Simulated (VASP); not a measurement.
# P4 in VASP: single point with PBE

Aim: the single point of P4 with PBE.

Everything below comes from runs of VASP 6.6.1. Logs are shortened: lines on timing, memory, paths and dates and some standing lists are left out, and cuts for length are marked.

### 1 The cell of the first run

The cell holds a molecule in a box, 4 atoms: a = 12.000 Å, b = 12.500 Å, c = 13.000 Å, α = 90.00°, β = 90.00°, γ = 90.00°.

### 2 Single point, PBE

INCAR reads:

```
  PREC = Accurate
  ENCUT = 400
  EDIFF = 1E-6
  ISMEAR = 0
  SIGMA = 0.01
  LREAL = False
  LASPH = True
  NELM = 120
  ALGO = Normal
  ISIF = 2
  LWAVE = False
  LCHARG = True
  GGA = PE
  LELF = True
  LVHAR = True
  NBANDS = 18
  GGA_COMPAT = False
  NELMDL = -8
```

KPOINTS reads:

```
Automatic mesh
0
Gamma
  1 1 1
```

POSCAR reads:

```
P
1.0
   12.0000000000      0.0000000000      0.0000000000
    0.0000000000     12.5000000000      0.0000000000
    0.0000000000      0.0000000000     13.0000000000
P
4
Direct
    0.5650198024      0.5624194186      0.5600188672
    0.5650198024      0.4375805814      0.4399811328
    0.4349801976      0.5624194186      0.4399811328
    0.4349801976      0.4375805814      0.5600188672
```

Potentials or basis: VASP PAW PBE potentials, release 64 (P).

Command:

```
$ cat potpaw_PBE.64/P/POTCAR > POTCAR
$ mpirun -np 1 vasp_gam > vasp.out
```

OUTCAR:

```text
PREC = Accurate
   ENCUT = 400
   EDIFF = 1E-6
   ISMEAR = 0
   LREAL = False
   LASPH = True
   NELM = 120
   ISIF = 2
   GGA = PE
   NELMDL = -8

 ion  position               nearest neighbor table
   1  0.565  0.562  0.560-   4 2.21   3 2.21   2 2.21
   2  0.565  0.438  0.440-   3 2.21   4 2.21   1 2.21
   3  0.435  0.562  0.440-   2 2.21   1 2.21   4 2.21
   4  0.435  0.438  0.560-   1 2.21   2 2.21   3 2.21

  LATTYP: Found a simple orthorhombic cell.
 ALAT       =    12.0000000000
 B/A-ratio  =     1.0416666667
 C/A-ratio  =     1.0833333333

  Lattice vectors:

 A1 = (  12.0000000000,   0.0000000000,   0.0000000000)
 A2 = (   0.0000000000,  12.5000000000,   0.0000000000)
 A3 = (   0.0000000000,   0.0000000000,  13.0000000000)

Analysis of symmetry for initial positions (statically):
=====================================================================
 Subroutine PRICEL returns:
 Original cell was already a primitive cell.

 Routine SETGRP: Setting up the symmetry group for a
 simple orthorhombic supercell.

 Subroutine GETGRP returns: Found  4 space group operations
 (whereof  4 operations were pure point group operations)
 out of a pool of  8 trial point group operations.

The static configuration has the point symmetry D_2 .

Analysis of symmetry for dynamics (positions and initial velocities):
=====================================================================
 Subroutine PRICEL returns:
 Original cell was already a primitive cell.

 Routine SETGRP: Setting up the symmetry group for a
 simple orthorhombic supercell.

 Subroutine GETGRP returns: Found  4 space group operations
 (whereof  4 operations were pure point group operations)
 out of a pool of  8 trial point group operations.

The dynamic configuration has the point symmetry D_2 .

 Subroutine INISYM returns: Found  4 space group operations
 (whereof  4 operations are pure point group operations),
 and found     1 'primitive' translations

----------------------------------------------------------------------------------------

                                     Primitive cell

  volume of cell :    1950.0000

  direct lattice vectors                    reciprocal lattice vectors
    12.000000000  0.000000000  0.000000000     0.083333333  0.000000000  0.000000000
     0.000000000 12.500000000  0.000000000     0.000000000  0.080000000  0.000000000
     0.000000000  0.000000000 13.000000000     0.000000000  0.000000000  0.076923077

  length of vectors
    12.000000000 12.500000000 13.000000000     0.083333333  0.080000000  0.076923077

  position of ions in fractional coordinates (direct lattice)
     0.565019802  0.562419419  0.560018867
     0.565019802  0.437580581  0.439981133
     0.434980198  0.562419419  0.439981133
     0.434980198  0.437580581  0.560018867

  ion indices of the primitive-cell ions
   primitive index   ion index
                 1           1
                 2           2
                 3           3
                 4           4

----------------------------------------------------------------------------------------

 KPOINTS: Automatic mesh

Automatic generation of k-mesh.
 Grid dimensions read from file:
 generate k-points for:    1    1    1

 Generating k-lattice:

  Cartesian coordinates                     Fractional coordinates (reciprocal lattice)
     0.083333333  0.000000000  0.000000000     1.000000000  0.000000000  0.000000000
     0.000000000  0.080000000  0.000000000     0.000000000  1.000000000  0.000000000
     0.000000000  0.000000000  0.076923077     0.000000000  0.000000000  1.000000000

  Length of vectors
     0.083333333  0.080000000  0.076923077

  Shift w.r.t. Gamma in fractional coordinates (k-lattice)
     0.000000000  0.000000000  0.000000000

 Subroutine IBZKPT returns following result:
 ===========================================

 Found      1 irreducible k-points:

 Following reciprocal coordinates:
            Coordinates               Weight
  0.000000  0.000000  0.000000      1.000000
   k-points           NKPTS =      1   k-points in BZ     NKDIM =      1   number of bands    NBANDS=     18
   number of dos      NEDOS =    301   number of ions     NIONS =      4
   total plane-waves  NPLWV = 604800
   dimension x,y,z NGX =    80 NGY =   84 NGZ =   90
   dimension x,y,z NGXF=   160 NGYF=  168 NGZF=  180
   ions per type =               4
   NGX,Y,Z   is equivalent  to a cutoff of  11.08, 11.17, 11.51 a.u.
   NGXF,Y,Z  is equivalent  to a cutoff of  22.17, 22.34, 23.02 a.u.
 SYSTEM =  unknown system
   PREC   = accura    normal or accurate (medium, high low for compatibility)
   ISTART =      0    job   : 0-new  1-cont  2-samecut
   ICHARG =      2    charge: 1-file 2-atom 10-const
   ISPIN  =      1    spin polarized calculation?
   LNONCOLLINEAR =      F non collinear calculations
   LSORBIT =      F    spin-orbit coupling
   LASPH  =      T    aspherical Exc in radial PAW
   ENCUT  =  400.0 eV  29.40 Ry    5.42 a.u.  19.57 20.38 21.20*2*pi/ulx,y,z
   NELM   =    120;   NELMIN=  2; NELMDL= -8     # of ELM steps
   EDIFF  = 0.1E-05   stopping-criterion for ELM
   LREAL  =      F    real-space projection
   EDIFFG = 0.1E-04   stopping-criterion for IOM
   NSW    =      0    number of steps for IOM
   IBRION =     -1    ionic relax: 0-MD 1-quasi-New 2-CG
   NFREE  =      0    steps in history (QN), initial steepest desc. (CG)
   ISIF   =      2    stress and relaxation
   ISYM   =      2    0-nonsym 1-usesym 2-fastsym
   POTIM  = 0.5000    time-step for ionic-motion
   TEBEG  =    0.0;   TEEND  =   0.0 temperature during run
   PSTRESS=    0.0 pullay stress
   NELECT =      20.0000    total number of electrons
   NUPDOWN=      -1.0000    fix difference up-down
   EMIN   =  10.00;   EMAX   =-10.00  energy-range for DOS
   EFERMI =   0.00;   METHOD = LEGACY
   ISMEAR =     0;   SIGMA  =   0.01  broadening in eV -4-tet -1-fermi 0-gaus
   EFERMI_NEDOS =   21; number of points for ismear=-14 and -15
   IALGO  =     38    algorithm
   IMIX   =      4    mixing-type and parameters
     AMIX     =   0.40;   BMIX     =  1.00
     AMIX_MAG =   1.60;   BMIX_MAG =  1.00
  volume/ion in A,a.u.               =     487.50      3289.81
  Fermi-wavevector in a.u.,A,eV,Ry     =   0.355691  0.672159  1.721359  0.126516
  Thomas-Fermi vector in A             =   1.271717
   LORBIT       =      0    0 simple, 1 ext, 2 COOP (PROOUT), +10 PAW based schemes
   GGA     = PE    functional components
   LHFCALC =     F    Hartree Fock is set to
   AEXX    =    0.0000 exact exchange contribution
   IVDW    =     0    specifies the selected vdW correction
   LEPSILON=     F    determine dielectric tensor
   LRPA    =     F    only Hartree local field effects (RPA)
 non-spin polarized calculation
 Gauss-broadening in eV      SIGMA  =   0.01
  energy-cutoff  :      400.00
  volume of cell :     1950.00
 maximum number of plane-waves:     17695
 NGX is ok and might be reduce to    80

 number of electron      19.9999990 magnetization

 Free energy of the ion-electron system (eV)
  ---------------------------------------------------
  ext. energy  EPLUGINS =         0.00000000
  ---------------------------------------------------
  free energy    TOTEN  =       -21.01160291 eV

  energy without entropy =      -21.01160291  energy(sigma->0) =      -21.01160291

 E-fermi :  -6.1096     XC(G=0):  -0.8796

 val. band max:       -6.1702443995   @ k =   0.0000   0.0000   0.0000
 cond. band min:      -1.2632002250   @ k =   0.0000   0.0000   0.0000
 fundamental gap:      4.9070441744
 Fermi energy:        -6.1095846658

 k-point     1 :       0.0000    0.0000    0.0000
  band No.  band energies     occupation
      1     -19.6564      2.00000
      2     -13.0030      2.00000
      3     -13.0029      2.00000
      4     -13.0029      2.00000
      5      -8.3022      2.00000
      6      -6.9907      2.00000
      7      -6.9907      2.00000
      8      -6.9907      2.00000
      9      -6.1703      2.00000
     10      -6.1702      2.00000
     11      -1.2632      0.00000
     12      -1.2630      0.00000
     13      -1.2627      0.00000
     14      -1.1269      0.00000
     15      -1.1232      0.00000
     16      -1.1179      0.00000
     17       0.0239      0.00000
     18       0.9132      0.00000

------------------------ aborting loop because EDIFF is reached ----------------------------------------

  FORCE on cell =-STRESS in cart. coord.  units (eV):
  Direction    XX          YY          ZZ          XY          YZ          ZX
  --------------------------------------------------------------------------------------
  -------------------------------------------------------------------------------------
  Total       -0.2502032     -0.2502772     -0.2499875      0.0000000      0.0000000      0.0000000
  in kB       -0.2055743     -0.2056351     -0.2053971      0.0000000      0.0000000      0.0000000
  external PRESSURE =      -0.2055355 kB  Pullay stress =       0.0000000 kB

 VOLUME and BASIS-vectors are now :
 -----------------------------------------------------------------------------
  energy-cutoff  :      400.00
  volume of cell :     1950.00
      direct lattice vectors                 reciprocal lattice vectors
    12.000000000  0.000000000  0.000000000     0.083333333  0.000000000  0.000000000
     0.000000000 12.500000000  0.000000000     0.000000000  0.080000000  0.000000000
     0.000000000  0.000000000 13.000000000     0.000000000  0.000000000  0.076923077

 POSITION                                       TOTAL-FORCE (eV/Angst)
 -----------------------------------------------------------------------------------
      6.78024      7.03024      7.28025        -0.077072     -0.076893     -0.077077
      6.78024      5.46976      5.71975        -0.077072      0.076893      0.077077
      5.21976      7.03024      5.71975         0.077072     -0.076893      0.077077
      5.21976      5.46976      7.28025         0.077072      0.076893     -0.077077
 -----------------------------------------------------------------------------------
    total drift:                                0.000000     -0.000000      0.000000

  FREE ENERGIE OF THE ION-ELECTRON SYSTEM (eV)
  ---------------------------------------------------
  free  energy   TOTEN  =       -21.0116029090 eV

  energy  without entropy=      -21.0116029090  energy(sigma->0) =      -21.01160291
```

Run time: 88 s. Hardware: 1 thread of Intel Xeon 8481C, shared host; peak memory 0.97 GiB.

What came out:

| Quantity | Value |
| --- | --- |
| Free energy | -21.0116 eV |
| Largest force | 0.133 eV/Å |
| Gap between the frontier levels | 4.91 eV |

Forces on the atoms (eV/Å):
```
P   -0.077 -0.077 -0.077
P   -0.077  0.077  0.077
P    0.077 -0.077  0.077
P    0.077  0.077 -0.077
```

Levels at points of the mesh, in eV from the valence-band top:
```
           k point  band 7  band 8  band 9  band 10  band 11  band 12  band 13  band 14
(0.00, 0.00, 0.00)   -0.82   -0.82    0.00     0.00     4.91     4.91     4.91     5.04
```
